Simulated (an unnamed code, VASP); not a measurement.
One calculation of Sn, two programs

File INCAR:

```
ALGO = Fast
EDIFF = 1E-7
ENCUT = 520
GGA = PE
ISIF = 2
ISMEAR = -1
LASPH = True
LCHARG = False
LREAL = False
LWAVE = False
NBANDS = 21
NELM = 80
PREC = Accurate
SIGMA = 0.05
```

Contents of KPOINTS:

```
k-points
0
Gamma
  9 9 9
```

The input POSCAR:

```
Sn
1.0
   -2.9788309508      2.9788309508      1.6203478496
    2.9788309508     -2.9788309508      1.6203478496
    2.9788309508      2.9788309508     -1.6203478496
Sn
2
Direct
    0.0000000000      0.0000000000      0.0000000000
    0.7500000000      0.2500000000      0.5000000000
```

The input input.yaml:

```yaml
crystal:
  lattice:
    - [-2.9788309508, 2.9788309508, 1.6203478496]
    - [2.9788309508, -2.9788309508, 1.6203478496]
    - [2.9788309508, 2.9788309508, -1.6203478496]
  atoms:
    - { symbol: Sn, position: [0.0, 0.0, 0.0] }
    - { symbol: Sn, position: [0.75, 0.25, 0.5] }
hamiltonian:
  xc: pbe
  pseudopotentials: { kind: paw }
kpoints:
  mp_grid: { grid: [9, 9, 9] }
scf:
  occupations: { method: fermi_dirac, width: 0.05 }
output:
  forces: true
  stress: true
  eigenvalues: true
```

Alike in both runs: task single point; functional PBE; k mesh 9 × 9 × 9; occupations fermi-dirac, width 0.05 eV; no spin polarisation.

|  | VASP | unnamed code |
| --- | --- | --- |
| version | VASP 6.6.1 | unnamed code |
| potentials or method | VASP PAW PBE potentials, release 64 (Sn_d) | unnamed-code PAW |
| plane-wave cutoff (eV) | 520 | 420 |
| valence electrons in the cell | 28 | 28 |

The unnamed code gave:

```
gap on the k mesh at the Fermi level (eV)                     : none
pressure (GPa)                                                : -0.5
traceless stress, the component that is largest in VASP (GPa) : -0.19
```

Problem. Estimate VASP's values.

Solution. gap on the k mesh at the Fermi level (eV): none; pressure (GPa): -0.6; traceless stress, the component that is largest in VASP (GPa): -0.19.

A gap of «none» marks a metal or a gap that the smearing closes.

How long it took:

|  | VASP | unnamed code |
| --- | --- | --- |
| wall time | not given | 2 s |
| run on | 1 core | 2 threads |
| processor | AMD EPYC 7R13 (Zen 3) | Arm Neoverse V2 |
| launch command | `mpirun -np 1 vasp_std > vasp.out` | `dft run input.yaml --threads 2 --pin off --max-ram 5632MiB --backend cpu --events-out ev --progress --plain --runs-dir out` |

Each time is that of a single run on a host shared with other jobs, which can slow it. A time includes anything else that the run computed. The unnamed code was a development build. These times show the scale of the cost.
